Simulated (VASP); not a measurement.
# ZnGeP2 (I-42d) in VASP: a series of runs, part 2 of 3

VASP 6.6.1.

## 3. Single point, r2SCAN

This run uses another cell than the first one, of 19.10 Å³/atom.

Input file POSCAR:

```
ZnGeP2
1.0
   -2.6860414300      2.6860414300      5.2940297900
    2.6860414300     -2.6860414300      5.2940297900
    2.6860414300      2.6860414300     -5.2940297900
Zn Ge P
2 2 4
Direct
    0.0000000000      0.0000000000      0.0000000000
    0.7500000000      0.2500000000      0.5000000000
    0.5000000000      0.5000000000      0.0000000000
    0.2500000000      0.7500000000      0.5000000000
    0.3750000000      0.3780854249      0.5030854249
    0.6219145751      0.1250000000      0.9969145751
    0.8750000000      0.8719145751      0.4969145751
    0.1280854249      0.6250000000      0.0030854249
```

Input file INCAR.step1:

```
SYSTEM = ZnGeP2
PREC = Accurate
ENCUT = 550
ISMEAR = -1
SIGMA = 0.02
LREAL = .False.
LASPH = .True.
NELM = 120
NBANDS = 46
GGA = PE
ALGO = Normal
EDIFF = 1E-5
LWAVE = .True.
LCHARG = .False.
GGA_COMPAT = .False.
```

Input file INCAR.step2:

```
SYSTEM = ZnGeP2
PREC = Accurate
ENCUT = 550
EDIFF = 1E-6
ISMEAR = -1
SIGMA = 0.02
LREAL = .False.
LASPH = .True.
NELM = 120
ALGO = Normal
ISIF = 2
LWAVE = .False.
LCHARG = .True.
METAGGA = R2SCAN
LMIXTAU = .True.
LELF = .True.
LVHAR = .True.
NBANDS = 46
ISTART = 1
GGA_COMPAT = .False.
```

Input file KPOINTS:

```
regular mesh
0
Gamma
  8 8 8
  0 0 0
```

Potentials or basis: VASP PAW PBE potentials, release 64 (Zn, Ge_d, P).

Run with:

```console
$ cat potpaw_PBE.64/Zn/POTCAR potpaw_PBE.64/Ge_d/POTCAR potpaw_PBE.64/P/POTCAR > POTCAR
$ cp INCAR.step1 INCAR
$ mpirun -np 1 vasp_std > vasp.out
$ cp INCAR.step2 INCAR
$ mpirun -np 1 vasp_std > vasp.out
```

OUTCAR:

```text
SYSTEM = ZnGeP2
   PREC = Accurate
   ENCUT = 550
   EDIFF = 1E-6
   ISMEAR = -1
   LREAL = .False.
   LASPH = .True.
   NELM = 120
   ISIF = 2
   METAGGA = R2SCAN
   ISTART = 1

 ion  position               nearest neighbor table
   1  0.000  0.000  0.000-   6 2.32   5 2.32   8 2.32   7 2.32
   2  0.750  0.250  0.500-   7 2.32   5 2.32   8 2.32   6 2.32
   3  0.500  0.500  0.000-   7 2.31   6 2.31   5 2.31   8 2.31
   4  0.250  0.750  0.500-   6 2.31   5 2.31   7 2.31   8 2.31
   5  0.375  0.378  0.503-   3 2.31   4 2.31   2 2.32   1 2.32
[... 1393 lines left out ...]
  Total        3.5462031      3.5462031      3.5168864      0.0000000      0.0000000      0.0000000
  in kB       37.1879643     37.1879643     36.8805284      0.0000000      0.0000000      0.0000000
  external PRESSURE =      37.0854857 kB  Pullay stress =       0.0000000 kB

 VOLUME and BASIS-vectors are now :
 -----------------------------------------------------------------------------
  energy-cutoff  :      550.00
  volume of cell :      152.78
      direct lattice vectors                 reciprocal lattice vectors
    -2.686041430  2.686041430  5.294029790     0.000000000  0.186147538  0.094446012
     2.686041430 -2.686041430  5.294029790     0.186147538  0.000000000  0.094446012
     2.686041430  2.686041430 -5.294029790     0.186147538  0.186147538  0.000000000

 POSITION                                       TOTAL-FORCE (eV/Angst)
 -----------------------------------------------------------------------------------
      0.00000      0.00000      0.00000         0.000000     -0.000000     -0.000000
     -0.00000      2.68604      2.64701        -0.000000      0.000000      0.000000
      0.00000      0.00000      5.29403         0.000000     -0.000000     -0.000000
      2.68604     -0.00000      2.64701        -0.000000      0.000000     -0.000000
      1.35960      1.34302      1.32351         0.013095      0.000000      0.000000
      1.34302      4.01249     -1.32351        -0.000000     -0.013095     -0.000000
      1.32645      1.34302      6.61754        -0.013095     -0.000000     -0.000000
      1.34302     -1.32645      3.97052         0.000000      0.013095      0.000000
 -----------------------------------------------------------------------------------
    total drift:                               -0.000005     -0.000005     -0.000006

  FREE ENERGIE OF THE ION-ELECTRON SYSTEM (eV)
  ---------------------------------------------------
  free  energy   TOTEN  =       -83.6947047421 eV

  energy  without entropy=      -83.6947047421  energy(sigma->0) =      -83.69470474
```

OUTCAR.step1:

```text
SYSTEM = ZnGeP2
   PREC = Accurate
   ENCUT = 550
   ISMEAR = -1
   LREAL = .False.
   LASPH = .True.
[... 1423 lines left out ...]
      1.34302      4.01249     -1.32351        -0.000000      0.065466      0.000000
      1.32645      1.34302      6.61754         0.065466      0.000000      0.000000
      1.34302     -1.32645      3.97052        -0.000000     -0.065466     -0.000000
 -----------------------------------------------------------------------------------
    total drift:                               -0.000004     -0.000004     -0.000005

  FREE ENERGIE OF THE ION-ELECTRON SYSTEM (eV)
  ---------------------------------------------------
  free  energy   TOTEN  =       -34.3550495248 eV

  energy  without entropy=      -34.3550495248  energy(sigma->0) =      -34.35504952
```

Wall time 57 min (1 thread of Oxide Virtual Turin-like, shared host); peak memory 0.61 GiB.

What came out:

```yaml
Free_energy: -83.6947 eV
Pressure: 3.7 GPa
Largest_force: 0.013 eV/Å
Band_gap_on_the_k_mesh: 1.45 eV (least direct gap 1.54 eV)
```

Forces in eV/Å, atoms in the order of the input:
```
Zn   0.000  0.000  0.000
Zn   0.000  0.000  0.000
Ge   0.000  0.000  0.000
Ge   0.000  0.000  0.000
P    0.013  0.000  0.000
P    0.000 -0.013  0.000
P   -0.013  0.000  0.000
P    0.000  0.013  0.000
```

Caveat: the cell stands under pressure; the PAW data sets were made with another functional, which shifts forces and pressure a little. A k mesh can miss the band edges.

## 4. Relaxation of cell and atoms, LDA

This run uses another cell than the first one, of 20.05 Å³/atom.

Input file INCAR:

```
SYSTEM = ZnGeP2
ALGO     = Normal         ! electronic algorithm
EDIFF    = 1E-7           ! SCF threshold, eV
EDIFFG   = -0.01          ! ionic threshold
ENCUT    = 500            ! plane-wave cutoff, eV
GGA      = CA             ! functional
GGA_COMPAT= .FALSE.      
IBRION   = 2              ! ionic algorithm
ISIF     = 3              ! what is computed and relaxed
ISMEAR   = -1             ! smearing method
LASPH    = .TRUE.         ! aspherical terms in the spheres
LCHARG   = .FALSE.        ! write CHGCAR
LREAL    = .FALSE.        ! projectors in reciprocal space
LWAVE    = .FALSE.        ! write WAVECAR
NELM     = 120            ! most SCF steps
NELMIN   = 4            
NSW      = 80             ! ionic steps
PREC     = Accurate       ! precision mode
SIGMA    = 0.02           ! smearing width, eV
```

Input file KPOINTS:

```
k-points
0
G
  6 6 6
  0 0 0
```

Input file POSCAR:

```
ZnGeP2
1.0
   -2.7300000000      2.7300000000      5.3800000000
    2.7300000000     -2.7300000000      5.3800000000
    2.7300000000      2.7300000000     -5.3800000000
Zn Ge P
2 2 4
Direct
    0.0000000000      0.0000000000      0.0000000000
    0.7500000000      0.2500000000      0.5000000000
    0.5000000000      0.5000000000      0.0000000000
    0.2500000000      0.7500000000      0.5000000000
    0.3750000000      0.3890000000      0.5140000000
    0.6110000000      0.1250000000      0.9860000000
    0.8750000000      0.8610000000      0.4860000000
    0.1390000000      0.6250000000      0.0140000000
```

Potentials or basis: VASP PAW LDA potentials, release 64 (Zn, Ge_d, P).

Run with:

```console
$ cat potpaw_LDA.64/Zn/POTCAR potpaw_LDA.64/Ge_d/POTCAR potpaw_LDA.64/P/POTCAR > POTCAR
$ mpirun -np 1 vasp_std > vasp.out
```

Run time: 43 min. Hardware: 1 thread of Oxide Virtual Turin-like, shared host; peak memory 0.34 GiB.

The run converged. Its results:

* Free energy: -39.9599 eV
* Relaxed volume: 19.21 Å³/atom
* Relaxed cell: a = 6.534 Å, b = 6.534 Å, c = 6.534 Å, α = 131.40°, β = 131.40°, γ = 71.18°
* Space group after relaxing (to 0.1 Å): I-42d (No. 122)
* Energy gained by relaxing: 21.5 meV/atom
* Ionic steps: 12
* Pressure after relaxing: 0.0 GPa
* Largest force after relaxing: 0.004 eV/Å
* Band gap on the k mesh: 1.08 eV (least direct gap 1.18 eV)

Forces on the atoms (eV/Å):
```
Zn   0.000  0.000  0.000
Zn   0.000  0.000  0.000
Ge   0.000  0.000  0.000
Ge   0.000  0.000  0.000
P   -0.004  0.000  0.000
P    0.000  0.004  0.000
P    0.004  0.000  0.000
P    0.000 -0.004  0.000
```

The path:
```
step  energy change (eV)  largest force (eV/Å)  pressure (GPa)  volume (Å³)
   1              0.0000                0.7331           -2.90       160.39
   2             -0.1333                0.4627            1.24       152.12
   3             -0.1333                0.4582            1.30       152.00
   4             -0.1710                0.0453            0.26       153.29
   5             -0.1715                0.0078            0.12       153.46
   6             -0.1721                0.0047           -0.05       153.77
   7             -0.1721                0.0077           -0.08       153.85
   8             -0.1721                0.0137           -0.18       154.00
   9             -0.1721                0.0089           -0.10       153.88
  10             -0.1723                0.0119            0.02       153.68
  11             -0.1723                0.0118            0.00       153.68
  12             -0.1723                0.0043            0.00       153.69
```

Final structure:
```
Zn Ge P
1.0
    -2.68905    2.68905    5.31351
     2.68905   -2.68905    5.31351
     2.68905    2.68905   -5.31351
Zn Ge P
2 2 4
Direct
  0.00000 0.00000 0.00000
  0.75000 0.25000 0.50000
  0.50000 0.50000 0.00000
  0.25000 0.75000 0.50000
  0.37500 0.37587 0.50087
  0.62413 0.12500 0.99913
  0.87500 0.87413 0.49913
  0.12587 0.62500 0.00087
```

Levels at points of the mesh, in eV from the valence-band top:
| k point | band 32 | band 33 | band 34 | band 35 | band 36 | band 37 | band 38 | band 39 | band 40 | band 41 |
| --- | --- | --- | --- | --- | --- | --- | --- | --- | --- | --- |
| (0.00, 0.00, 0.00) | -2.76 | -2.76 | -0.07 | -0.07 | 0.00 | 1.18 | 1.45 | 1.48 | 3.08 | 3.08 |
| (0.50, 0.00, 0.00) | -2.84 | -2.64 | -2.03 | -1.76 | -1.06 | 2.41 | 2.48 | 2.71 | 3.88 | 3.96 |
| (0.50, 0.50, 0.00) | -1.94 | -1.27 | -1.27 | -0.81 | -0.81 | 1.18 | 1.18 | 2.96 | 2.96 | 3.98 |
| (0.50, 0.50, 0.50) | -2.65 | -2.03 | -2.03 | -1.48 | -1.48 | 1.08 | 1.08 | 1.26 | 1.26 | 2.23 |

A k mesh can miss the band edges. Zero-point motion and thermal expansion aren't in these numbers.

(Part 2 of 3 ends here.)
